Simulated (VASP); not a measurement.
Wanted: the native input for a VASP 6.6.1 run.

| Property | Result |
| --- | --- |
| Task | single point |
| Functional | LDA |
| Potentials or basis | VASP PAW LDA potentials, release 64 (Ge_d) |
| Cutoff | 500 eV |
| k mesh | 5 × 5 × 5 |
| Occupations | methfessel-paxton, width 0.1 eV |
| Spin | no spin polarisation |
| Dipole correction | no |
| Further INCAR settings | ALGO = Normal; EDIFF = 1e-06; NBANDS = 13 |

The structure of Ge lies in POSCAR:

```
Ge
1.0
    0.0000000000      2.8084500000      2.8084500000
    2.8084500000      0.0000000000      2.8084500000
    2.8084500000      2.8084500000      0.0000000000
Ge
1
Direct
    0.0000000000      0.0000000000      0.0000000000
```

One way to write it, as run:

INCAR

```
SYSTEM = Ge
  PREC = Accurate
  ENCUT = 500
  EDIFF = 1E-6
  ISMEAR = 1
  SIGMA = 0.1
  LREAL = .False.
  LASPH = .True.
  NELM = 120
  ALGO = Normal
  ISIF = 2
  LWAVE = .False.
  LCHARG = .False.
  NBANDS = 13
  GGA_COMPAT = .False.
```

KPOINTS

```
Automatic mesh
0
Gamma
  5 5 5
  0 0 0
```

Potentials or basis: VASP PAW LDA potentials, release 64 (Ge_d).

Command:

```sh
$ cat potpaw_LDA.64/Ge_d/POTCAR > POTCAR
$ mpirun -np 1 vasp_std > vasp.out
```

Results of the run:

```json
{"Pressure": "-10.0 GPa", "Band gap on the k mesh": "zero (band 7 reaches 3.36 eV, above the bottom of band 8 at 0.21 eV)"}
```

Caveat: the k points lie up to 0.39 Å⁻¹ apart.

It used 6.7 s of CPU time on 1 thread of AMD EPYC 7R13 Processor (Zen 3) (shared host).
